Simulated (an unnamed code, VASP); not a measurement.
# GeSb2Te4 in VASP and in the unnamed code

```xyz
7
Lattice="0.0000 6.3385 6.3385 6.3385 0.0000 6.3385 6.3385 6.3385 0.0000" Properties=species:S:1:pos:R:3 pbc="T T T"
Ge    3.1692    3.1692    3.1692
Sb    6.3385    6.3385    6.3385
Sb    0.0000    0.0000    0.0000
Te    4.7002    4.7002    4.7002
Te    7.9768    7.9768    4.7002
Te    7.9768    4.7002    7.9768
Te    4.7002    7.9768    7.9768
```

Alike in both runs: functional PBE; k mesh 4 × 4 × 4; occupations gaussian, width 0.1 eV; no spin polarisation.

The unnamed code relaxed the structure, and its values are those at the end. VASP's run is a single point on that final structure, the one shown.

|  | VASP | unnamed code |
| --- | --- | --- |
| version | VASP 6.6.1 | unnamed code |
| potentials or method | VASP PAW PBE potentials, release 64 (Ge_d, Sb, Te) | scalar-relativistic, plane waves, PAW |
| plane-wave cutoff (eV) | 520 | 420 |
| valence electrons in the cell | 48 | 108 |

|  | VASP | unnamed code | unnamed code less VASP |
| --- | --- | --- | --- |
| gap on the k mesh at the Fermi level (eV) | none | none | - |
| pressure (GPa) | -0.2 | -0.2 | 0.00 |

A gap of «none» marks a metal or a gap that the smearing closes. The functional is the same, so the differences come from potentials, cutoffs and numerics. VASP's potentials hold 48 valence electrons a cell and the unnamed code's 108, so a difference there can come from the potentials and not from the codes.

Spin-orbit coupling is off throughout.

Time and hardware:

- unnamed code: 123 s of wall time on 1 thread of an AMD EPYC 7R13 (Zen 3), started by `dft run input.yaml --threads 1 --pin off --max-ram 2560MiB --backend cpu --events-out ev --progress --plain --runs-dir out`.

Each time is that of a single run on a shared host, so it is rough. The unnamed code's time covers its whole relaxation, of 9 steps. The unnamed code was a development build.
